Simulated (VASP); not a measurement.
# Al5As in VASP: a series of runs

The runs below take Al5As through single point, relaxation of cell and atoms, with PBE.

Program: VASP 6.6.1. These are calculated values, not measurements. Logs are shortened: lines on timing, memory, paths and dates and some standing lists are left out, and cuts for length are marked.

### Step 1. The cell of the first run

It takes space group Fmm2 (No. 42, orthorhombic). The conventional cell has a = 7.746 Å, b = 7.931 Å, c = 7.688 Å, α = 90.00°, β = 90.00°, γ = 90.00°. Al (site symmetry m) has 2 As at 2.72 to 2.73 Å and 6 Al at 2.73 to 2.77 Å within 3.6 Å. Within 3.6 Å of Al (site symmetry m) lie 2 As at 2.76 to 2.77 Å and 6 Al at 2.76 to 2.77 Å. Within 3.6 Å of Al (site symmetry mm2) lie 8 Al at 2.73 to 2.76 Å. As (site symmetry mm2) has 8 Al at 2.72 to 2.77 Å within 3.6 Å.

The cell was generated, and may not be a known phase.

### Step 2. Single point, PBE

Contents of INCAR:

```
PREC     = Accurate       # precision mode
ENCUT    = 500            # plane-wave cutoff, eV
EDIFF    = 1E-6           # SCF threshold, eV
ISMEAR   = 0              # smearing method
SIGMA    = 0.2            # smearing width, eV
LREAL    = F              # projectors in reciprocal space
LASPH    = T              # aspherical terms in the spheres
NELM     = 120            # most SCF steps
ALGO     = Normal         # electronic algorithm
ISIF     = 2              # what is computed and relaxed
LWAVE    = F              # write WAVECAR
LCHARG   = T              # write CHGCAR
GGA      = PE             # functional
LELF     = T              # ELF
LVHAR    = T            
NBANDS   = 19             # bands
GGA_COMPAT= F
```

Contents of KPOINTS:

```
regular mesh
0
Gamma
  4 4 4
```

Contents of POSCAR:

```
Al5As
1.0
    0.0000000000      3.9655363598      3.8442383540
    3.8731849798      0.0000000000      3.8442383540
    3.8731849798      3.9655363598      0.0000000000
Al As
5 1
Direct
    0.4353249222      0.9345859180      0.5646750778
    0.9345859180      0.4353249222      0.0654140820
    0.4335848807      0.9342727832      0.0657272168
    0.9342727832      0.4335848807      0.5664151193
    0.4344285018      0.4344285018      0.5655714982
   -0.0654921959     -0.0654921959      1.0654921959
```

Potentials or basis: VASP PAW PBE potentials, release 64 (Al, As).

Launch:

```bash
$ cat potpaw_PBE.64/Al/POTCAR potpaw_PBE.64/As/POTCAR > POTCAR
$ mpirun -np 1 vasp_std > vasp.out
```

OUTCAR:

```text
PREC = Accurate
   ENCUT = 500
   EDIFF = 1E-6
   ISMEAR = 0
   LREAL = F
   LASPH = T
   NELM = 120
   ISIF = 2
   GGA = PE

 ion  position               nearest neighbor table
   1  0.435  0.935  0.565-   6 2.72   5 2.73   5 2.73   6 2.73   3 2.77   4 2.77   3 2.77   4 2.77

   2  0.935  0.435  0.065-   6 2.72   5 2.73   5 2.73   6 2.73   4 2.77   3 2.77   3 2.77   4 2.77

   3  0.434  0.934  0.066-   6 2.76   5 2.76   5 2.76   6 2.77   2 2.77   1 2.77   2 2.77   1 2.77

   4  0.934  0.434  0.566-   6 2.76   5 2.76   5 2.76   6 2.77   1 2.77   2 2.77   2 2.77   1 2.77

   5  0.434  0.434  0.566-   1 2.73   2 2.73   2 2.73   1 2.73   3 2.76   4 2.76   3 2.76   4 2.76

   6  0.935  0.935  0.065-   1 2.72   2 2.72   1 2.73   2 2.73   3 2.76   4 2.76   4 2.77   3 2.77

  LATTYP: Found a face centered orthorhombic cell.
 ALAT       =     7.6884767080
 B/A-ratio  =     1.0075298728
 C/A-ratio  =     1.0315531959

  Lattice vectors:

 A1 = (   3.8731849798,   3.9655363598,   0.0000000000)
 A2 = (   0.0000000000,   3.9655363598,   3.8442383540)
 A3 = (   3.8731849798,   0.0000000000,   3.8442383540)

Analysis of symmetry for initial positions (statically):
=====================================================================
 Subroutine PRICEL returns:
 Original cell was already a primitive cell.

 Routine SETGRP: Setting up the symmetry group for a
 face centered orthorhombic supercell.

 Subroutine GETGRP returns: Found  4 space group operations
 (whereof  4 operations were pure point group operations)
 out of a pool of  8 trial point group operations.

The static configuration has the point symmetry C_2v.

Analysis of symmetry for dynamics (positions and initial velocities):
=====================================================================
 Subroutine PRICEL returns:
 Original cell was already a primitive cell.

 Routine SETGRP: Setting up the symmetry group for a
 face centered orthorhombic supercell.

 Subroutine GETGRP returns: Found  4 space group operations
 (whereof  4 operations were pure point group operations)
 out of a pool of  8 trial point group operations.

The dynamic configuration has the point symmetry C_2v.

 Subroutine INISYM returns: Found  4 space group operations
 (whereof  4 operations are pure point group operations),
 and found     1 'primitive' translations

----------------------------------------------------------------------------------------

                                     Primitive cell

  volume of cell :     118.0893

  direct lattice vectors                    reciprocal lattice vectors
     0.000000000  3.965536360  3.844238354    -0.129092724  0.126086349  0.130064776
     3.873184980  0.000000000  3.844238354     0.129092724 -0.126086349  0.130064776
     3.873184980  3.965536360  0.000000000     0.129092724  0.126086349 -0.130064776

  length of vectors
     5.523010696  5.457080759  5.543197679     0.222439980  0.222439980  0.222439980

  position of ions in fractional coordinates (direct lattice)
     0.435324922  0.934585918  0.564675078
     0.934585918  0.435324922  0.065414082
     0.433584881  0.934272783  0.065727217
     0.934272783  0.433584881  0.566415119
     0.434428502  0.434428502  0.565571498
     0.934507804  0.934507804  0.065492196

  ion indices of the primitive-cell ions
   primitive index   ion index
                 1           1
                 2           2
                 3           3
                 4           4
                 5           5
                 6           6

----------------------------------------------------------------------------------------

 KPOINTS: regular mesh

Automatic generation of k-mesh.
 Grid dimensions read from file:
 generate k-points for:    4    4    4

 Generating k-lattice:

  Cartesian coordinates                     Fractional coordinates (reciprocal lattice)
    -0.032273181  0.031521587  0.032516194     0.250000000  0.000000000  0.000000000
     0.032273181 -0.031521587  0.032516194    -0.000000000  0.250000000 -0.000000000
     0.032273181  0.031521587 -0.032516194     0.000000000  0.000000000  0.250000000

  Length of vectors
     0.055609995  0.055609995  0.055609995

  Shift w.r.t. Gamma in fractional coordinates (k-lattice)
     0.000000000  0.000000000  0.000000000

 Subroutine IBZKPT returns following result:
 ===========================================

 Found     18 irreducible k-points:

 Following reciprocal coordinates:
            Coordinates               Weight
  0.000000  0.000000  0.000000      1.000000
  0.250000  0.000000  0.000000      8.000000
  0.500000  0.000000  0.000000      4.000000
  0.250000  0.250000  0.000000      2.000000
  0.500000  0.250000  0.000000      8.000000
 -0.250000  0.250000 -0.000000      4.000000
[... 10 lines left out ...]
 -0.250000  0.250000  0.500000      2.000000
  0.000000  0.500000  0.500000      1.000000
   k-points           NKPTS =     18   k-points in BZ     NKDIM =     18   number of bands    NBANDS=     19
   number of dos      NEDOS =    301   number of ions     NIONS =      6
   total plane-waves  NPLWV =  64000
   dimension x,y,z NGX =    40 NGY =   40 NGZ =   40
   dimension x,y,z NGXF=    80 NGYF=   80 NGZF=   80
   ions per type =               5   1
   NGX,Y,Z   is equivalent  to a cutoff of  12.04, 12.19, 12.00 a.u.
   NGXF,Y,Z  is equivalent  to a cutoff of  24.08, 24.37, 23.99 a.u.
 SYSTEM =  unknown system
   PREC   = accura    normal or accurate (medium, high low for compatibility)
   ISTART =      0    job   : 0-new  1-cont  2-samecut
   ICHARG =      2    charge: 1-file 2-atom 10-const
   ISPIN  =      1    spin polarized calculation?
   LNONCOLLINEAR =      F non collinear calculations
   LSORBIT =      F    spin-orbit coupling
   LASPH  =      T    aspherical Exc in radial PAW
   ENCUT  =  500.0 eV  36.75 Ry    6.06 a.u.  10.07  9.95 10.11*2*pi/ulx,y,z
   NELM   =    120;   NELMIN=  2; NELMDL= -5     # of ELM steps
   EDIFF  = 0.1E-05   stopping-criterion for ELM
   LREAL  =      F    real-space projection
   EDIFFG = 0.1E-04   stopping-criterion for IOM
   NSW    =      0    number of steps for IOM
   IBRION =     -1    ionic relax: 0-MD 1-quasi-New 2-CG
   NFREE  =      0    steps in history (QN), initial steepest desc. (CG)
   ISIF   =      2    stress and relaxation
   ISYM   =      2    0-nonsym 1-usesym 2-fastsym
   POTIM  = 0.5000    time-step for ionic-motion
   TEBEG  =    0.0;   TEEND  =   0.0 temperature during run
   PSTRESS=    0.0 pullay stress
   NELECT =      20.0000    total number of electrons
   NUPDOWN=      -1.0000    fix difference up-down
   EMIN   =  10.00;   EMAX   =-10.00  energy-range for DOS
   EFERMI =   0.00;   METHOD = LEGACY
   ISMEAR =     0;   SIGMA  =   0.20  broadening in eV -4-tet -1-fermi 0-gaus
   EFERMI_NEDOS =   21; number of points for ismear=-14 and -15
   IALGO  =     38    algorithm
   IMIX   =      4    mixing-type and parameters
     AMIX     =   0.40;   BMIX     =  1.00
     AMIX_MAG =   1.60;   BMIX_MAG =  1.00
  volume/ion in A,a.u.               =      19.68       132.82
  Fermi-wavevector in a.u.,A,eV,Ry     =   0.905763  1.711644 11.162314  0.820407
  Thomas-Fermi vector in A             =   2.029370
   LORBIT       =      0    0 simple, 1 ext, 2 COOP (PROOUT), +10 PAW based schemes
   GGA     = PE    functional components
   LHFCALC =     F    Hartree Fock is set to
   AEXX    =    0.0000 exact exchange contribution
   IVDW    =     0    specifies the selected vdW correction
   LEPSILON=     F    determine dielectric tensor
   LRPA    =     F    only Hartree local field effects (RPA)
 non-spin polarized calculation
 Gauss-broadening in eV      SIGMA  =   0.20
  energy-cutoff  :      500.00
  volume of cell :      118.09
 maximum number of plane-waves:      3026
   NGX = 21   NGY = 19   NGZ = 21

 number of electron      20.0000000 magnetization

 Free energy of the ion-electron system (eV)
  ---------------------------------------------------
  ext. energy  EPLUGINS =         0.00000000
  ---------------------------------------------------
  free energy    TOTEN  =       -22.61217991 eV

  energy without entropy =      -22.53556148  energy(sigma->0) =      -22.57387070

 E-fermi :   6.0327     XC(G=0):  -9.5600

 val. band max:        6.0302336021   @ k =   0.0000   0.2500   0.2500
 cond. band min:       6.0561000635   @ k =   0.5000   0.0000   0.5000
 fundamental gap:      0.0258664614
 Fermi energy:         6.0326659601

 k-point     1 :       0.0000    0.0000    0.0000
  band No.  band energies     occupation
      1      -6.2600      2.00000
      2      -1.1896      2.00000
      3       0.3889      2.00000
      4       2.2068      2.00000
      5       2.2881      2.00000
      6       2.4786      2.00000
[... 11 lines left out ...]
     18      13.2189      0.00000
     19      13.2461      0.00000

 k-point     2 :       0.2500    0.0000    0.0000
  band No.  band energies     occupation
      1      -6.0362      2.00000
      2      -1.9250      2.00000
      3       0.3242      2.00000
      4       1.5600      2.00000
      5       1.5736      2.00000
      6       2.7733      2.00000
[... 11 lines left out ...]
     18      10.7882      0.00000
     19      12.6785      0.00000

 k-point     3 :       0.5000    0.0000    0.0000
  band No.  band energies     occupation
      1      -5.7507      2.00000
      2      -2.6232      2.00000
      3       0.2377      2.00000
      4       1.3665      2.00000
      5       1.4134      2.00000
      6       2.2696      2.00000
[... 11 lines left out ...]
     18      11.4468      0.00000
     19      11.8614      0.00000

 k-point     4 :       0.2500    0.2500    0.0000
  band No.  band energies     occupation
      1      -5.9117      2.00000
      2      -2.2234      2.00000
      3       0.6135      2.00000
      4       0.7085      2.00000
      5       1.0424      2.00000
      6       2.5798      2.00000
[... 275 lines left out ...]
     18      10.3030      0.00000
     19      10.7354      0.00000

 k-point    17 :      -0.2500    0.2500    0.5000
  band No.  band energies     occupation
      1      -5.6569      2.00000
      2      -2.0169      2.00000
      3      -0.6325      2.00000
      4      -0.5974      2.00000
      5       1.3932      2.00000
      6       2.0855      2.00000
[... 11 lines left out ...]
     18      10.4639      0.00000
     19      10.6573      0.00000

 k-point    18 :       0.0000    0.5000    0.5000
  band No.  band energies     occupation
      1      -5.6633      2.00000
      2      -1.1828      2.00000
      3      -1.1013      2.00000
      4      -0.9253      2.00000
      5       0.6840      2.00000
      6       1.6951      2.00000
[... 11 lines left out ...]
     18      10.5240      0.00000
     19      11.1103      0.00000

------------------------ aborting loop because EDIFF is reached ----------------------------------------

  FORCE on cell =-STRESS in cart. coord.  units (eV):
  Direction    XX          YY          ZZ          XY          YZ          ZX
  --------------------------------------------------------------------------------------
  -------------------------------------------------------------------------------------
  Total        0.2195645     -0.1104951      0.0188091      0.0000000      0.0000000      0.0000000
  in kB        2.9789438     -1.4991438      0.2551925      0.0000000      0.0000000      0.0000000
  external PRESSURE =       0.5783308 kB  Pullay stress =       0.0000000 kB

 VOLUME and BASIS-vectors are now :
 -----------------------------------------------------------------------------
  energy-cutoff  :      500.00
  volume of cell :      118.09
      direct lattice vectors                 reciprocal lattice vectors
     0.000000000  3.965536360  3.844238354    -0.129092724  0.126086349  0.130064776
     3.873184980  0.000000000  3.844238354     0.129092724 -0.126086349  0.130064776
     3.873184980  3.965536360  0.000000000     0.129092724  0.126086349 -0.130064776

 POSITION                                       TOTAL-FORCE (eV/Angst)
 -----------------------------------------------------------------------------------
      5.80692      3.96554      5.26626         0.001002      0.000000     -0.004502
      1.93945      3.96554      5.26626        -0.001002      0.000000     -0.004502
      3.87318      1.98004      5.25837        -0.000000     -0.000483      0.002378
      3.87318      5.95103      5.25837        -0.000000      0.000483      0.002378
      3.87318      3.96554      3.34009        -0.000000      0.000000      0.000799
      3.87318      3.96554      7.18494        -0.000000      0.000000      0.003449
 -----------------------------------------------------------------------------------
    total drift:                                0.000000     -0.000000      0.000042

  FREE ENERGIE OF THE ION-ELECTRON SYSTEM (eV)
  ---------------------------------------------------
  free  energy   TOTEN  =       -22.6121799118 eV

  energy  without entropy=      -22.5355614790  energy(sigma->0) =      -22.57387070
```

Run time: 32 s. Hardware: 1 thread of Intel Xeon 8481C, shared host; peak memory 0.24 GiB.

Results:

```yaml
Free_energy: -22.6122 eV
Pressure: 0.1 GPa
Largest_force: 0.005 eV/Å
Band_gap_on_the_k_mesh: zero (bands 10 and 11 overlap by 2.07 eV)
```

Forces in eV/Å, atoms in the order of the input:
```
Al   0.001  0.000 -0.005
Al  -0.001  0.000 -0.005
Al   0.000  0.000  0.002
Al   0.000  0.000  0.002
Al   0.000  0.000  0.001
As   0.000  0.000  0.003
```

Stress tensor (GPa, compression positive):
```
 0.30  0.00  0.00
 0.00 -0.15  0.00
 0.00  0.00  0.03
```

Levels at points of the mesh, in eV from the Fermi level:
```
           k point  band 6  band 7  band 8  band 9  band 10  band 11  band 12  band 13  band 14  band 15
(0.00, 0.00, 0.00)   -3.55   -3.52   -2.36   -1.92    -1.85    -1.61    -0.87    -0.10     1.46     1.48
(0.50, 0.00, 0.00)   -3.76   -3.69   -3.21   -0.59     0.19     0.33     1.10     1.59     1.85     4.43
(0.50, 0.50, 0.00)   -3.41   -0.56   -0.13   -0.03     0.18     0.23     1.10     1.88     2.10     2.48
(0.50, 0.00, 0.50)   -4.39   -1.14   -0.79    0.02     0.22     1.53     2.01     2.04     2.15     2.46
(0.00, 0.50, 0.50)   -4.34   -1.03   -0.98    0.04     0.15     1.70     1.76     1.95     2.15     2.37
```

### Step 3. Relaxation of cell and atoms, PBE

This run uses another cell than the first one, of 18.99 Å³/atom.

Contents of INCAR:

```
SYSTEM = Al5As
PREC = Accurate
ENCUT = 500
EDIFF = 1E-7
ISMEAR = 0
SIGMA = 0.2
LREAL = .False.
LASPH = .True.
NELM = 120
ALGO = Normal
ISIF = 3
LWAVE = .False.
LCHARG = .False.
GGA = PE
IBRION = 2
NSW = 36
EDIFFG = -0.08
GGA_COMPAT = .False.
NELMIN = 4
```

Contents of KPOINTS:

```
Automatic mesh
0
Gamma
  4 4 4
  0 0 0
```

Contents of POSCAR:

```
Al5As
1.0
   -2.7483063000      2.7483063000      3.7706873300
    2.7483063000     -2.7483063000      3.7706873300
    2.7483063000      2.7483063000     -3.7706873300
Al As
5 1
Direct
    0.5000000000      0.5000000000      0.5000000000
    0.0000000000      0.0000000000      0.5000000000
    0.5000000000      0.0000000000      0.0000000000
    0.0000000000      0.5000000000      0.0000000000
    0.5000000000      0.5000000000      0.0000000000
    0.0000000000      0.0000000000      0.0000000000
```

Potentials or basis: VASP PAW PBE potentials, release 64 (Al, As).

Launch:

```bash
$ cat potpaw_PBE.64/Al/POTCAR potpaw_PBE.64/As/POTCAR > POTCAR
$ mpirun -np 1 vasp_std > vasp.out
```

It took 48 s on 1 thread of Intel Xeon 8481C, shared host; peak memory 0.24 GiB.

Results (log left out):

* Free energy: -22.6118 eV
* Relaxed volume: 19.86 Å³/atom
* Relaxed cell: a = 5.504 Å, b = 5.504 Å, c = 5.504 Å, α = 119.30°, β = 119.30°, γ = 91.22°
* Space group after relaxing (to 0.1 Å): I4/mmm (No. 139)
* Energy gained by relaxing: 5.9 meV/atom
* Ionic steps: 2
* Pressure after relaxing: -0.5 GPa
* Band gap on the k mesh: zero (bands 10 and 11 overlap by 2.11 eV)

Stress tensor (GPa, compression positive):
```
-0.61  0.00  0.00
 0.00 -0.61  0.00
 0.00  0.00 -0.38
```

Step by step:
```
step  energy change (eV)  largest force (eV/Å)  pressure (GPa)  volume (Å³)
   1              0.0000                0.0000            2.64       113.92
   2             -0.0354                0.0000           -0.53       119.15
```

Final structure:
```
Al As
1.0
    -2.78132    2.78132    3.85065
     2.78132   -2.78132    3.85065
     2.78132    2.78132   -3.85065
Al As
5 1
Cartesian
  1.3907 1.3907 1.9253
  1.3907 1.3907 5.7760
  4.1720 1.3907 1.9253
  1.3907 -1.3907 1.9253
  0.0000 0.0000 3.8506
  0.0000 0.0000 7.7013
```

Levels at points of the mesh, in eV from the Fermi level:
| k point | band 8 | band 9 | band 10 | band 11 | band 12 | band 13 |
| --- | --- | --- | --- | --- | --- | --- |
| (0.00, 0.00, 0.00) | -2.34 | -1.89 | -1.73 | -1.73 | -0.85 | -0.17 |
| (0.50, 0.00, 0.00) | -3.19 | -0.58 | 0.18 | 0.33 | 1.10 | 1.58 |
| (0.50, 0.50, 0.00) | -0.90 | 0.03 | 0.15 | 1.63 | 1.84 | 1.99 |
| (0.50, 0.50, 0.50) | 0.05 | 0.05 | 0.06 | 0.06 | 1.09 | 1.96 |

[end of part 1 of 2]

The gap in the log of VASP goes by the Fermi energy; the results here count the filled bands.